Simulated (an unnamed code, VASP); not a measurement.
# One calculation of SnCl2O, two programs

```xyz
8
Lattice="3.6964 0.0000 0.0000 0.0000 3.8666 0.0000 0.0000 0.0000 44.9419" Properties=species:S:1:pos:R:3 pbc="T T T"
Sn    0.0000    0.0819    8.4429
Sn    0.0000    0.0819   15.5571
Cl    1.8482    0.0818   10.2213
Cl    1.8482    0.0819    6.6622
Cl    1.8482    0.0819   17.3378
Cl    1.8482    0.0818   13.7787
O     0.0000    2.0152    8.4603
O     0.0000    2.0152   15.5397
```

Alike in both runs: functional PBE; dispersion D3(BJ); k mesh 6 × 4 × 1; occupations gaussian, width 0.1 eV; no spin polarisation.

The unnamed code relaxed the structure, and its values are those at the end. VASP's run is a single point on that final structure, the one shown.

|  | VASP | unnamed code |
| --- | --- | --- |
| version | VASP 6.6.1 | unnamed code |
| potentials or method | VASP PAW PBE potentials, release 64 (Sn_d, Cl, O) | scalar-relativistic, plane waves, PAW |
| plane-wave cutoff (eV) | 520 | 420 |
| valence electrons in the cell | 68 | 68 |

```tsv
	VASP	unnamed code	unnamed code less VASP
gap on the k mesh at the Fermi level (eV)	1.61	1.61	+0.002
least direct gap on the mesh (eV)	1.99	1.99	+0.004
rms of the force components (eV/Å)	0.011	0.011	-0.0006
```

The unnamed code's warnings: slab cell height set.

Run times:

- unnamed code: 5.8 min of wall time on 1 thread of an Intel Xeon at 2.5 GHz (Skylake/Cascade Lake), started by `dft run input.yaml --threads 1 --pin off --max-ram 2560MiB --backend cpu --events-out ev --progress --plain --runs-dir out`.

Each run was timed once on a shared host, so it is rough. The unnamed code's time covers its whole relaxation, of 5 steps. The unnamed code was a development build.
